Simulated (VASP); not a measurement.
Wanted: the native input for a VASP 6.6.1 run.

| Item | Value |
| --- | --- |
| Task | relaxation of cell and atoms |
| Functional | PBE |
| Potentials or basis | VASP PAW PBE potentials, release 64 (Ni, Si) |
| Cutoff | 600 eV |
| k mesh | 16 × 16 × 16 |
| Occupations | fermi-dirac, width 0.1 eV |
| Spin | no spin polarisation |
| Target pressure | 55 GPa |
| Dipole correction | no |
| Further INCAR settings | ALGO = Normal; EDIFF = 1e-06; IBRION = 2; EDIFFG = -0.005; NSW = 32; ISIF = 3 |

The structure of Si2Ni (MoSi2 type) lies in POSCAR:

```
Si2Ni
1.0
   -1.5045991276      1.5045991276      3.3567817650
    1.5045991276     -1.5045991276      3.3567817650
    1.5045991276      1.5045991276     -3.3567817650
Ni Si
1 2
Direct
    0.0000000000      0.0000000000      0.0000000000
    0.3327689429      0.3327689429      0.0000000000
   -0.3327689429     -0.3327689429      0.0000000000
```

These files were run (other wordings do the same):

INCAR

```
PREC     = Accurate       # precision mode
ENCUT    = 600            # plane-wave cutoff, eV
EDIFF    = 1E-6           # SCF threshold, eV
ISMEAR   = -1             # smearing method
SIGMA    = 0.1            # smearing width, eV
LREAL    = F              # projectors in reciprocal space
LASPH    = T              # aspherical terms in the spheres
NELM     = 60             # most SCF steps
ALGO     = Normal         # electronic algorithm
ISIF     = 3              # what is computed and relaxed
LWAVE    = F              # write WAVECAR
LCHARG   = F              # write CHGCAR
GGA      = PE             # functional
IBRION   = 2              # ionic algorithm
NSW      = 32             # ionic steps
EDIFFG   = -0.005         # ionic threshold
PSTRESS  = 550.0
```

KPOINTS

```
regular mesh
0
Gamma
  16 16 16
```

Potentials or basis: VASP PAW PBE potentials, release 64 (Ni, Si).

Run with:

```bash
$ cat potpaw_PBE.64/Ni/POTCAR potpaw_PBE.64/Si/POTCAR > POTCAR
$ mpirun -np 1 vasp_std > vasp.out
```

Results of the run:

```
Relaxed volume                                             : 10.13 Å³/atom
Relaxed cell                                               : a = 3.975 Å, b = 3.975 Å, c = 3.975 Å, α = 135.53°, β = 135.53°, γ = 64.71°
Space group after relaxing (to 0.1 Å)                      : I4/mmm (No. 139)
Energy change on relaxing (the run minimises the enthalpy) : +1.2 meV/atom
Ionic steps                                                : 6
Pressure after relaxing                                    : 55.0 GPa
Band gap on the k mesh                                     : zero (bands 9 and 10 overlap by 2.83 eV)
```

Caveat: the cell is relaxed towards a set pressure, so the run minimises the enthalpy, not the energy.

Wall time 2.9 min on 1 thread of Intel(R) Xeon(R) 6975P-C (Granite Rapids) (shared host), peak memory 0.33 GiB.
